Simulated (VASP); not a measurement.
The system is GaN.

```
Ga N
1.0
     0.00000    2.26842    2.26842
     2.26842    0.00000    2.26842
     2.26842    2.26842    0.00000
Ga N
1 1
Cartesian
  0.0000 0.0000 0.0000
  1.1342 1.1342 1.1342
```

| Item | Value |
| --- | --- |
| Program | VASP 6.6.1 |
| Task | relaxation of cell and atoms |
| Functional | r2SCAN |
| Potentials or basis | VASP PAW PBE potentials, release 64 (Ga_d, N) |
| Cutoff | 840 eV |
| k mesh | 10 × 10 × 10 |
| Occupations | gaussian, width 0.03 eV |
| Spin | no spin polarisation |

At the start: pressure -3.7 GPa; volume 11.67 Å³/atom.

**Question.** How do energy, volume and symmetry change on relaxing?

**Answer.** Over 17 steps the energy falls by 2.7 meV/atom and the volume is 11.44 Å³/atom (-2.0 %); space group F-43m (No. 216, to 0.1 Å) before and after.

The path:
| step | energy change (eV) | largest force (eV/Å) | pressure (GPa) | volume (Å³) |
| --- | --- | --- | --- | --- |
| 1 | 0.0000 | 0.0000 | -3.69 | 23.35 |
| 2 | -0.0003 | 0.0000 | 3.95 | 22.45 |
| 3 | -0.0055 | 0.0000 | 0.05 | 22.88 |
| 4 | -0.0055 | 0.0000 | -0.05 | 22.89 |
| 5 | -0.0055 | 0.0000 | -0.03 | 22.89 |
| 6 | -0.0055 | 0.0000 | -0.03 | 22.89 |
| 7 | -0.0055 | 0.0000 | -0.03 | 22.89 |
| 8 | -0.0055 | 0.0000 | -0.03 | 22.89 |
| 9 | -0.0055 | 0.0000 | -0.03 | 22.89 |
| 10 | -0.0055 | 0.0000 | -0.03 | 22.89 |
| 11 | -0.0055 | 0.0000 | -0.03 | 22.89 |
| 12 | -0.0054 | 0.0000 | -0.03 | 22.89 |
| 13 | -0.0054 | 0.0000 | 0.04 | 22.88 |
| 14 | -0.0054 | 0.0000 | 0.02 | 22.88 |
| 15 | -0.0054 | 0.0000 | 0.03 | 22.88 |
| 16 | -0.0054 | 0.0000 | -0.04 | 22.89 |
| 17 | -0.0054 | 0.0000 | 0.01 | 22.88 |

Final structure:
```cif
data_structure
_symmetry_space_group_name_H-M 'P 1'
_symmetry_Int_Tables_number 1
_cell_length_a 3.1868
_cell_length_b 3.1868
_cell_length_c 3.1868
_cell_angle_alpha 60.000
_cell_angle_beta 60.000
_cell_angle_gamma 60.000
_cell_volume 22.88
loop_
_atom_site_label
_atom_site_type_symbol
_atom_site_fract_x
_atom_site_fract_y
_atom_site_fract_z
_atom_site_occupancy
Ga1 Ga 0.00000 0.00000 0.00000 1
N1 N 0.25000 0.25000 0.25000 1
```

Caveat: the PAW data sets were made with another functional, which shifts forces and pressure a little.

Timing: the r2SCAN cell relaxation behind this (2 atoms in its input) took 12 min of wall time on one MPI rank of Intel Xeon 6975P-C (Granite Rapids). Command: `mpirun -np 1 vasp_std > vasp.out`. The host was shared with other jobs, which can slow a run.
